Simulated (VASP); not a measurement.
# MgF2 (P4_2/mnm) in VASP: notebook

MgF2 is run at these levels: r2SCAN; tasks: relaxation of the atoms, single point.

Program: VASP 6.6.1. These are calculated values, not measurements. Logs are shortened: lines on timing, memory, paths and dates and some standing lists are left out, and cuts for length are marked.

## Step 1: The cell of the first run

The structure is tetragonal, space group P4_2/mnm (No. 136). The conventional cell has a = 4.531 Å, b = 4.531 Å, c = 2.987 Å, α = 90.00°, β = 90.00°, γ = 90.00°. Mg (site symmetry mmm) has 6 F at 1.94 to 1.96 Å within 2.6 Å. Within 2.6 Å of F (site symmetry m2m) lie 3 Mg at 1.94 to 1.96 Å and 1 F at 2.53 Å.

## Step 2: Relaxation of the atoms, r2SCAN

The input, POSCAR:

```
MgF2
1.0
    4.5314889500      0.0000000000      0.0000000000
    0.0000000000      4.5314889500      0.0000000000
    0.0000000000      0.0000000000      2.9871050900
Mg F
2 4
Direct
    0.0000000000      0.0000000000      0.0000000000
    0.5000000000      0.5000000000      0.5000000000
    0.3029444600      0.3029444600      0.0000000000
    0.1970555400      0.8029444600      0.5000000000
    0.6970555400      0.6970555400      0.0000000000
    0.8029444600      0.1970555400      0.5000000000
```

The input, INCAR.step1:

```
SYSTEM = MgF2
PREC     = Accurate       ! precision mode
ENCUT    = 580            ! plane-wave cutoff, eV
ISMEAR   = -1             ! smearing method
SIGMA    = 0.02           ! smearing width, eV
LREAL    = .False.        ! projectors in reciprocal space
LASPH    = .True.         ! aspherical terms in the spheres
NELM     = 120            ! most SCF steps
GGA      = PE             ! functional
ALGO     = Normal         ! electronic algorithm
EDIFF    = 1E-5           ! SCF threshold, eV
LWAVE    = .True.         ! write WAVECAR
LCHARG   = .False.        ! write CHGCAR
GGA_COMPAT= .False.      
IBRION   = 2              ! ionic algorithm
EDIFFG   = -0.01          ! ionic threshold
NELMIN   = 4            
NSW      = 100            ! ionic steps
KPAR     = 4
```

The input, INCAR.step2:

```
SYSTEM = MgF2
PREC     = Accurate       ! precision mode
ENCUT    = 580            ! plane-wave cutoff, eV
EDIFF    = 1E-7           ! SCF threshold, eV
ISMEAR   = -1             ! smearing method
SIGMA    = 0.02           ! smearing width, eV
LREAL    = .False.        ! projectors in reciprocal space
LASPH    = .True.         ! aspherical terms in the spheres
NELM     = 120            ! most SCF steps
ALGO     = Normal         ! electronic algorithm
ISIF     = 2              ! what is computed and relaxed
LWAVE    = .False.        ! write WAVECAR
LCHARG   = .False.        ! write CHGCAR
METAGGA  = R2SCAN         ! meta-GGA
LMIXTAU  = .True.       
IBRION   = 2              ! ionic algorithm
NSW      = 50             ! ionic steps
EDIFFG   = -0.01          ! ionic threshold
ISTART   = 1            
GGA_COMPAT= .False.      
NELMIN   = 4            
KPAR     = 4
```

The input, KPOINTS:

```
regular mesh
0
Gamma
  6 6 10
  0 0 0
```

Potentials or basis: VASP PAW PBE potentials, release 64 (Mg, F).

Run with:

```
$ cat potpaw_PBE.64/Mg/POTCAR potpaw_PBE.64/F/POTCAR > POTCAR
$ cp INCAR.step1 INCAR
$ mpirun -np 4 vasp_std > vasp.out
$ cp INCAR.step2 INCAR
$ mpirun -np 4 vasp_std > vasp.out
```

OUTCAR:

```text
SYSTEM = MgF2
   PREC = Accurate
   ENCUT = 580
   EDIFF = 1E-7
   ISMEAR = -1
   LREAL = .False.
   LASPH = .True.
   NELM = 120
   ISIF = 2
   METAGGA = R2SCAN
   IBRION = 2
   NSW = 50
   EDIFFG = -0.01
   ISTART = 1
   NELMIN = 4

 ion  position               nearest neighbor table
   1  0.000  0.000  0.000-   3 1.94   5 1.94   4 1.96   6 1.96   4 1.96   6 1.96   2 3.54   2 3.54
                             2 3.54   2 3.54   2 3.54   2 3.54   2 3.54   2 3.54
   2  0.500  0.500  0.500-   4 1.94   6 1.94   5 1.96   3 1.96   3 1.96   5 1.96   1 3.54   1 3.54
                             1 3.54   1 3.54   1 3.54   1 3.54   1 3.54   1 3.54
   3  0.303  0.303  0.000-   1 1.94   2 1.96   2 1.96
   4  0.197  0.803  0.500-   2 1.94   1 1.96   1 1.96
   5  0.697  0.697  0.000-   1 1.94   2 1.96   2 1.96
   6  0.803  0.197  0.500-   2 1.94   1 1.96   1 1.96

  LATTYP: Found a simple tetragonal cell.
 ALAT       =     4.5314889500
 C/A-ratio  =     0.6591884308

  Lattice vectors:

 A1 = (   4.5314889500,   0.0000000000,   0.0000000000)
 A2 = (   0.0000000000,   4.5314889500,   0.0000000000)
 A3 = (   0.0000000000,   0.0000000000,   2.9871050900)

Analysis of symmetry for initial positions (statically):
=====================================================================
 Subroutine PRICEL returns:
 Original cell was already a primitive cell.

 Routine SETGRP: Setting up the symmetry group for a
 simple tetragonal supercell.

 Subroutine GETGRP returns: Found 16 space group operations
 (whereof  8 operations were pure point group operations)
 out of a pool of 16 trial point group operations.

The static configuration has the point symmetry D_2h.
 The point group associated with its full space group is D_4h.

Analysis of symmetry for dynamics (positions and initial velocities):
=====================================================================
 Subroutine PRICEL returns:
 Original cell was already a primitive cell.

 Routine SETGRP: Setting up the symmetry group for a
 simple tetragonal supercell.

 Subroutine GETGRP returns: Found 16 space group operations
 (whereof  8 operations were pure point group operations)
 out of a pool of 16 trial point group operations.

The dynamic configuration has the point symmetry D_2h.
 The point group associated with its full space group is D_4h.

 Subroutine INISYM returns: Found 16 space group operations
 (whereof  8 operations are pure point group operations),
 and found     1 'primitive' translations

----------------------------------------------------------------------------------------

                                     Primitive cell

  volume of cell :      61.3384

  direct lattice vectors                    reciprocal lattice vectors
     4.531488950  0.000000000  0.000000000     0.220678018  0.000000000  0.000000000
     0.000000000  4.531488950  0.000000000     0.000000000  0.220678018  0.000000000
     0.000000000  0.000000000  2.987105090     0.000000000  0.000000000  0.334772286

  length of vectors
     4.531488950  4.531488950  2.987105090     0.220678018  0.220678018  0.334772286

  position of ions in fractional coordinates (direct lattice)
     0.000000000  0.000000000  0.000000000
     0.500000000  0.500000000  0.500000000
     0.302944460  0.302944460  0.000000000
     0.197055540  0.802944460  0.500000000
     0.697055540  0.697055540  0.000000000
     0.802944460  0.197055540  0.500000000

  ion indices of the primitive-cell ions
   primitive index   ion index
                 1           1
                 2           2
                 3           3
                 4           4
                 5           5
                 6           6

----------------------------------------------------------------------------------------

 KPOINTS: regular mesh

Automatic generation of k-mesh.
 Grid dimensions read from file:
 generate k-points for:    6    6   10

 Generating k-lattice:

  Cartesian coordinates                     Fractional coordinates (reciprocal lattice)
     0.036779670  0.000000000  0.000000000     0.166666667  0.000000000  0.000000000
     0.000000000  0.036779670  0.000000000     0.000000000  0.166666667  0.000000000
     0.000000000  0.000000000  0.033477229     0.000000000  0.000000000  0.100000000

  Length of vectors
     0.036779670  0.036779670  0.033477229

  Shift w.r.t. Gamma in fractional coordinates (k-lattice)
     0.000000000  0.000000000  0.000000000

 Subroutine IBZKPT returns following result:
 ===========================================

 Found     60 irreducible k-points:

 Following reciprocal coordinates:
            Coordinates               Weight
  0.000000  0.000000  0.000000      1.000000
  0.166667  0.000000  0.000000      4.000000
  0.333333  0.000000  0.000000      4.000000
  0.500000  0.000000  0.000000      2.000000
  0.166667  0.166667  0.000000      4.000000
  0.333333  0.166667  0.000000      8.000000
[... 16 lines left out ...]
  0.333333  0.000000  0.200000      8.000000
  0.500000  0.000000  0.200000      4.000000
 [... further k-points ...]
   k-points           NKPTS =     60   k-points in BZ     NKDIM =     60   number of bands    NBANDS=     20
   number of dos      NEDOS =    301   number of ions     NIONS =      6
   total plane-waves  NPLWV =  31104
   dimension x,y,z NGX =    36 NGY =   36 NGZ =   24
   dimension x,y,z NGXF=    72 NGYF=   72 NGZF=   48
   ions per type =               2   4
   NGX,Y,Z   is equivalent  to a cutoff of  13.21, 13.21, 13.36 a.u.
   NGXF,Y,Z  is equivalent  to a cutoff of  26.41, 26.41, 26.71 a.u.
 SYSTEM =  MgF2
   PREC   = accura    normal or accurate (medium, high low for compatibility)
   ISTART =      1    job   : 0-new  1-cont  2-samecut
   ICHARG =      0    charge: 1-file 2-atom 10-const
   ISPIN  =      1    spin polarized calculation?
   LNONCOLLINEAR =      F non collinear calculations
   LSORBIT =      F    spin-orbit coupling
   LASPH  =      T    aspherical Exc in radial PAW
   ENCUT  =  580.0 eV  42.63 Ry    6.53 a.u.   8.90  8.90  5.87*2*pi/ulx,y,z
   NELM   =    120;   NELMIN=  4; NELMDL=  0     # of ELM steps
   EDIFF  = 0.1E-06   stopping-criterion for ELM
   LREAL  =      F    real-space projection
   EDIFFG = -.1E-01   stopping-criterion for IOM
   NSW    =     50    number of steps for IOM
   IBRION =      2    ionic relax: 0-MD 1-quasi-New 2-CG
   NFREE  =      1    steps in history (QN), initial steepest desc. (CG)
   ISIF   =      2    stress and relaxation
   ISYM   =      2    0-nonsym 1-usesym 2-fastsym
   POTIM  = 0.5000    time-step for ionic-motion
   TEBEG  =    0.0;   TEEND  =   0.0 temperature during run
   PSTRESS=    0.0 pullay stress
   NELECT =      32.0000    total number of electrons
   NUPDOWN=      -1.0000    fix difference up-down
   EMIN   =  10.00;   EMAX   =-10.00  energy-range for DOS
   EFERMI =   0.00;   METHOD = LEGACY
   ISMEAR =    -1;   SIGMA  =   0.02  broadening in eV -4-tet -1-fermi 0-gaus
   EFERMI_NEDOS =   21; number of points for ismear=-14 and -15
   IALGO  =     38    algorithm
   IMIX   =      4    mixing-type and parameters
     AMIX     =   0.40;   BMIX     =  1.00
     AMIX_MAG =   1.60;   BMIX_MAG =  1.00
  volume/ion in A,a.u.               =      10.22        68.99
  Fermi-wavevector in a.u.,A,eV,Ry     =   1.317895  2.490460 23.631230  1.736846
  Thomas-Fermi vector in A             =   2.447903
   LORBIT       =      0    0 simple, 1 ext, 2 COOP (PROOUT), +10 PAW based schemes
   METAGGA = R2SCAN    functional components
   LHFCALC =     F    Hartree Fock is set to
   AEXX    =    0.0000 exact exchange contribution
   IVDW    =     0    specifies the selected vdW correction
   LEPSILON=     F    determine dielectric tensor
   LRPA    =     F    only Hartree local field effects (RPA)
 conjugate gradient relaxation of ions
 non-spin polarized calculation
  energy-cutoff  :      580.00
  volume of cell :       61.34
 maximum number of plane-waves:      2008
 NGX is ok and might be reduce to    36

--------------------------------------- Ionic step        1  -------------------------------------------

 number of electron      32.0000015 magnetization

 Free energy of the ion-electron system (eV)
  ---------------------------------------------------
  ext. energy  EPLUGINS =         0.00000000
  ---------------------------------------------------
  free energy    TOTEN  =       -43.78398790 eV

  energy without entropy =      -43.78398790  energy(sigma->0) =      -43.78398790

------------------------ aborting loop because EDIFF is reached ----------------------------------------

  FORCE on cell =-STRESS in cart. coord.  units (eV):
  Direction    XX          YY          ZZ          XY          YZ          ZX
  --------------------------------------------------------------------------------------
  -------------------------------------------------------------------------------------
  Total        2.1332971      2.1332971      2.4527716      0.0000000      0.0000000      0.0000000
  in kB       55.7223696     55.7223696     64.0671409      0.0000000      0.0000000      0.0000000
  external PRESSURE =      58.5039600 kB  Pullay stress =       0.0000000 kB
[... 65 lines left out ...]
  energy  without entropy=      -43.7849810124  energy(sigma->0) =      -43.78498101

--------------------------------------- Ionic step        3  -------------------------------------------

 number of electron      31.9999999 magnetization

 Free energy of the ion-electron system (eV)
  ---------------------------------------------------
  ext. energy  EPLUGINS =         0.00000000
  ---------------------------------------------------
  free energy    TOTEN  =       -43.78506606 eV

  energy without entropy =      -43.78506606  energy(sigma->0) =      -43.78506606

 E-fermi :  -1.0032     XC(G=0): -10.5706

 val. band max:       -1.4724049329   @ k =   0.0000   0.0000   0.0000
 cond. band min:       6.9880291263   @ k =   0.0000   0.0000   0.0000
 fundamental gap:      8.4604340592
 Fermi energy:        -1.0032059401

 k-point     1 :       0.0000    0.0000    0.0000
  band No.  band energies     occupation
      1     -23.5791      2.00000
      2     -22.6851      2.00000
      3     -22.6851      2.00000
      4     -22.5735      2.00000
      5      -5.7639      2.00000
      6      -4.2524      2.00000
[... 12 lines left out ...]
     19      12.2165      0.00000
[... 513 lines left out ...]
      4     -22.5922      2.00000
      5      -4.8193      2.00000
      6      -4.8193      2.00000
[... 12 lines left out ...]
     19      14.3523      0.00000
     20      14.3523      0.00000

 [... further k-points ...]

------------------------ aborting loop because EDIFF is reached ----------------------------------------

  FORCE on cell =-STRESS in cart. coord.  units (eV):
  Direction    XX          YY          ZZ          XY          YZ          ZX
  --------------------------------------------------------------------------------------
  -------------------------------------------------------------------------------------
  Total        2.1369316      2.1369316      2.3299791      0.0000000      0.0000000      0.0000000
  in kB       55.8173028     55.8173028     60.8597624      0.0000000      0.0000000      0.0000000
  external PRESSURE =      57.4981226 kB  Pullay stress =       0.0000000 kB
[... 21 lines left out ...]
  FREE ENERGIE OF THE ION-ELECTRON SYSTEM (eV)
  ---------------------------------------------------
  free  energy   TOTEN  =       -43.7850660623 eV

  energy  without entropy=      -43.7850660623  energy(sigma->0) =      -43.78506606

 reached required accuracy - stopping structural energy minimisation
```

Run time: 2 min. Hardware: 4 MPI ranks of Intel Xeon Platinum 8488C (Sapphire Rapids), shared host; peak memory 0.22 GiB.

What came out:

| Property | Result |
| --- | --- |
| Free energy | -43.7851 eV |
| Energy gained by relaxing | 0.2 meV/atom |
| Ionic steps | 3 |
| Pressure after relaxing | 5.7 GPa |
| Band gap on the k mesh | 8.46 eV |

Step by step:
```csv
step,energy change (eV),largest force (eV/Å),pressure (GPa)
1,0.0000,0.0896,5.85
2,-0.0010,0.0251,5.78
3,-0.0011,0.0001,5.75
```

Final structure:
```
CELL_PARAMETERS angstrom
4.53149 0.00000 0.00000
0.00000 4.53149 0.00000
0.00000 0.00000 2.98711
ATOMIC_POSITIONS crystal
Mg 0.00000 0.00000 0.00000
Mg 0.50000 0.50000 0.50000
F 0.30201 0.30201 0.00000
F 0.19799 0.80201 0.50000
F 0.69799 0.69799 0.00000
F 0.80201 0.19799 0.50000
```

Caveat: the PAW data sets were made with another functional, which shifts forces and pressure a little. A k mesh can miss the band edges.

[end of part 1 of 2]
